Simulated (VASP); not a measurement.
CdMo: single point with PBE

CdMo:

```
Cd Mo
1.0
     3.28315    0.00000    0.00000
     0.00000    3.28315    0.00000
     0.00000    0.00000    3.28315
Cd Mo
1 1
Direct
  0.50000 0.50000 0.50000
  0.00000 0.00000 0.00000
```

```yaml
Program: VASP 6.6.1
Task: single point
Functional: PBE
Potentials_or_basis: VASP PAW PBE potentials, release 64 (Cd, Mo_sv)
Cutoff: 500 eV
k_mesh: 6 × 6 × 6
Occupations: gaussian, width 0.1 eV
Spin: no spin polarisation
Dipole_correction: no
Further_INCAR_settings: ALGO = Normal; EDIFF = 1e-06; NBANDS = 20
```

```json
{
  "Pressure": "0.9 GPa",
  "Band gap on the k mesh": "zero (bands 13 and 14 overlap by 2.86 eV)"
}
```

Levels at points of the mesh, in eV from the Fermi level:
| k point | band 11 | band 12 | band 13 | band 14 | band 15 | band 16 |
| --- | --- | --- | --- | --- | --- | --- |
| (0.00, 0.00, 0.00) | -1.51 | -1.51 | 1.34 | 1.34 | 1.34 | 6.30 |
| (0.50, 0.00, 0.00) | -3.89 | -1.81 | -0.60 | -0.60 | 1.12 | 2.76 |
| (0.50, 0.50, 0.00) | -1.00 | -0.38 | -0.38 | 0.69 | 0.69 | 2.18 |
| (0.50, 0.50, 0.50) | -3.12 | -3.12 | 2.26 | 2.26 | 2.70 | 6.07 |

Run time: 10 s on 1 thread of Intel Xeon 8481C (shared host), peak memory 0.14 GiB.
